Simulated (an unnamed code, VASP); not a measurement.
**Two plane-wave programs on Na4I**

INCAR

```
SYSTEM = Na4I
  PREC = Accurate
  ENCUT = 600
  EDIFF = 1E-7
  ISMEAR = 0
  SIGMA = 0.1
  LREAL = .False.
  LASPH = .True.
  NELM = 100
  ALGO = Normal
  ISIF = 3
  LWAVE = .False.
  LCHARG = .False.
  GGA = PE
  IBRION = 2
  NSW = 90
  EDIFFG = -0.04
```

Contents of KPOINTS:

```
regular mesh
0
Gamma
  4 4 4
  0 0 0
```

POSCAR

```
Na4I
1.0
    5.1592034500      0.0000000000      0.0000000000
    0.0000000000      5.1592034500      0.0000000000
    0.0000000000      0.0000000000      5.1592034500
Na I
4 1
Direct
    0.5000000000      0.0000000000      0.0000000000
    0.0000000000      0.5000000000      0.0000000000
    0.0000000000      0.0000000000      0.5000000000
    0.0000000000      0.0000000000      0.0000000000
    0.5000000000      0.5000000000      0.5000000000
```

Input for the unnamed code:

```yaml
crystal:
  lattice:
    - [5.15920345, 0.0, 0.0]
    - [0.0, 5.15920345, 0.0]
    - [0.0, 0.0, 5.15920345]
  atoms:
    - { symbol: Na, position: [0.5, 0.0, 0.0] }
    - { symbol: Na, position: [0.0, 0.5, 0.0] }
    - { symbol: Na, position: [0.0, 0.0, 0.5] }
    - { symbol: Na, position: [0.0, 0.0, 0.0] }
    - { symbol: I, position: [0.5, 0.5, 0.5] }
basis:
  ecutwfc: 420
kpoints:
  mp_grid: { grid: [4, 4, 4] }
hamiltonian:
  xc: pbe
scf:
  occupations: { method: gaussian, width: 0.1 }
  lower_state_search: "off"
output:
  forces: true
  stress: true
  eigenvalues: true
relax:
  adjacent_minimum: "off"
  f_tol: 0.04
  max_steps: 70
  cell: { stress_tol: 0.4 }
```

Alike in both runs: task relaxation of cell and atoms; functional PBE; k mesh 4 × 4 × 4; occupations gaussian, width 0.1 eV; no spin polarisation.

|  | VASP | unnamed code |
| --- | --- | --- |
| version | VASP 6.6.1 | unnamed code |
| potentials or method | VASP PAW PBE potentials, release 64 (Na_pv, I), cutoff 600 eV | scalar-relativistic, plane waves, PAW |
| valence electrons in the cell | 35 | 53 |

The unnamed code gave:

```
gap on the k mesh at the Fermi level, each at its own relaxed structure (eV) : none
relaxed volume (Å³/atom)                                                     : 44.67
relaxed cell length with the largest relative difference (Å)                 : 6.067
```

**Question.** Which values does VASP return?

**Answer.** gap on the k mesh at the Fermi level, each at its own relaxed structure (eV): none; relaxed volume (Å³/atom): 44.11; relaxed cell length with the largest relative difference (Å): 6.042.

A gap of «none» marks a metal or a gap that the smearing closes. VASP's potentials hold 35 valence electrons a cell and the unnamed code's 53, so a difference there can come from the potentials and not from the codes.

Spin-orbit coupling is off throughout. Noted on VASP's run: the volume moved by over 15 %.

Run times:

- unnamed code: 23 s of wall time on 1 thread of an Arm Neoverse V2, started by `dft run input.yaml --threads 1 --pin off --max-ram 2048MiB --backend cpu --events-out ev --progress --plain --runs-dir out`.

Each run was timed once on a host shared with other jobs, which can slow it. The unnamed code's time covers its whole relaxation, of 8 steps. The unnamed code was a development build.
